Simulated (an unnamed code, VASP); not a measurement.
# One calculation of Hf3GeW, two programs

INCAR

```
SYSTEM = Hf3GeW
PREC = Accurate ; ENCUT = 600
EDIFF = 1E-6 ; ISMEAR = 0
SIGMA = 0.1 ; LREAL = .FALSE.
LASPH = .TRUE. ; NELM = 60
ALGO = Normal ; ISIF = 3
LWAVE = .FALSE. ; LCHARG = .FALSE.
GGA = PE ; IBRION = 2
NSW = 90 ; EDIFFG = -0.04
```

KPOINTS

```
regular mesh
0
G
  6 6 4
  0 0 0
```

The input POSCAR:

```
Hf3GeW
1.0
    4.3691564100      0.0000000000      0.0000000000
   -2.1845782000      3.7838004400      0.0000000000
    0.0000000000      0.0000000000      5.2438675800
Hf Ge W
3 1 1
Direct
    0.6666666700      0.3333333300      0.2489190000
    0.6666666700      0.3333333300      0.7510810000
    0.0000000000      0.0000000000      0.0000000000
    0.0000000000      0.0000000000      0.5000000000
    0.3333333300      0.6666666700      0.0000000000
```

Input for the unnamed code:

```yaml
crystal:
  lattice:
    - [4.36915641, 0.0, 0.0]
    - [-2.1845782, 3.78380044, 0.0]
    - [0.0, 0.0, 5.24386758]
  atoms:
    - { symbol: Hf, position: [0.66666667, 0.33333333, 0.248919] }
    - { symbol: Hf, position: [0.66666667, 0.33333333, 0.751081] }
    - { symbol: Hf, position: [0.0, 0.0, 0.0] }
    - { symbol: Ge, position: [0.0, 0.0, 0.5] }
    - { symbol: W, position: [0.33333333, 0.66666667, 0.0] }
basis:
  ecutwfc: 420
kpoints:
  mp_grid: { grid: [6, 6, 4] }
hamiltonian:
  xc: pbe
scf:
  occupations: { method: gaussian, width: 0.1 }
  lower_state_search: "off"
output:
  forces: true
  stress: true
  eigenvalues: true
relax:
  adjacent_minimum: "off"
  f_tol: 0.04
  max_steps: 70
  cell: { stress_tol: 0.4 }
```

Change from the starting cell: species swapped into the GaFe3As type (P-6m2, No. 187).

Alike in both runs: task relaxation of cell and atoms; functional PBE; k mesh 6 × 6 × 4; occupations gaussian, width 0.1 eV; no spin polarisation.

```csv
,VASP,unnamed code
version,VASP 6.6.1,unnamed code
potentials or method,"VASP PAW PBE potentials, release 64 (Hf_pv, Ge_d, W_sv), cutoff 600 eV","scalar-relativistic, plane waves, PAW"
valence electrons in the cell,58,106
```

```tsv
	VASP	unnamed code	unnamed code less VASP
gap on the k mesh at the Fermi level, each at its own relaxed structure (eV)	none	none	-
relaxed volume (Å³/atom)	22.13	22.24	+0.114
relaxed cell length with the largest relative difference (Å)	6.600	6.618	+0.0177
```

A gap of «none» marks a metal or a gap that the smearing closes. VASP's potentials hold 58 valence electrons a cell and the unnamed code's 106, so a difference there can come from the potentials and not from the codes.

Neither program's run includes spin-orbit coupling. Noted on VASP's run: the volume moved by over 15 %.

Run times:

- unnamed code: 6.2 min of wall time on 1 thread of an Arm Neoverse N1, started by `dft run input.yaml --threads 1 --pin off --max-ram 2560MiB --backend cpu --events-out ev --progress --plain --runs-dir out`.

Each time is that of a single run on a shared host, so it is rough. The unnamed code's time covers its whole relaxation, of 12 steps. The unnamed code was a development build. These times show the scale of the cost.
